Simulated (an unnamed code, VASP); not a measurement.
AlCu in VASP and in the unnamed code

Contents of POSCAR:

```
AlCu
1.0
    0.0000000000      2.0463573376      2.0463573376
    2.0463573376      0.0000000000      2.0463573376
    2.0463573376      2.0463573376      0.0000000000
Cu Al
1 1
Direct
    0.0000000000      0.0000000000      0.0000000000
    0.5000000000      0.5000000000      0.5000000000
```

Contents of INCAR.step1:

```
ALGO = Normal
EDIFF = 1E-4
ENCUT = 520
GGA = PE
ISMEAR = -1
LASPH = True
LCHARG = False
LREAL = False
LWAVE = True
NBANDS = 14
NELM = 80
PREC = Accurate
SIGMA = 0.08
```

The input INCAR.step2:

```
ALGO = Normal
EDIFF = 1E-7
ENCUT = 520
ISIF = 2
ISMEAR = -1
ISTART = 1
LASPH = True
LCHARG = False
LMIXTAU = True
LREAL = False
LWAVE = False
METAGGA = R2SCAN
NBANDS = 14
NELM = 80
PREC = Accurate
SIGMA = 0.08
```

Contents of KPOINTS:

```
k-points
0
Gamma
  13 13 13
```

Input for the unnamed code:

```yaml
crystal:
  lattice:
    - [0.0, 2.0463573376, 2.0463573376]
    - [2.0463573376, 0.0, 2.0463573376]
    - [2.0463573376, 2.0463573376, 0.0]
  atoms:
    - { symbol: Cu, position: [0.0, 0.0, 0.0] }
    - { symbol: Al, position: [0.5, 0.5, 0.5] }
kpoints:
  mp_grid: { grid: [13, 13, 13] }
scf:
  occupations: { method: fermi_dirac, width: 0.08 }
hamiltonian:
  xc: r2scan
  pseudopotentials: { kind: paw, level: accurate }
output:
  forces: true
  stress: true
  eigenvalues: true
```

Alike in both runs: task single point; functional r2SCAN; k mesh 13 × 13 × 13; occupations fermi-dirac, width 0.08 eV; no spin polarisation.

```csv
,VASP,unnamed code
version,VASP 6.6.1,unnamed code
potentials or method,"VASP PAW PBE potentials, release 64 (Cu, Al)","PAW with other files of the unnamed code's library (level accurate), scalar-relativistic"
plane-wave cutoff (eV),520,1050
valence electrons in the cell,14,30
```

```tsv
	VASP	unnamed code	unnamed code less VASP
pressure (GPa)	191.9	192.4	+0.56
```

VASP's potentials were made for PBE, not for r2SCAN. Both programs put the cell under a high pressure, so it lies far from rest at this level. The functional is the same, so the differences come from potentials, cutoffs and numerics. VASP's potentials hold 14 valence electrons a cell and the unnamed code's 30, so a difference there can come from the potentials and not from the codes.

Noted on VASP's run: the cell as given lies far from equilibrium.

Run times:

|  | VASP | unnamed code |
| --- | --- | --- |
| wall time | not given | 12 s |
| run on | 1 core | 1 thread |
| processor | Intel Xeon 6975P-C (Granite Rapids) | Arm Neoverse V2 |
| launch command | `mpirun -np 1 vasp_std > vasp.out` | `dft run input.yaml --threads 1 --pin off --max-ram 2048MiB --backend cpu --events-out ev --progress --plain --runs-dir out` |

Each time is that of a single run on a shared host, so it is rough. A run may also have computed things that aren't shown. The unnamed code was a development build. These times show the scale of the cost.
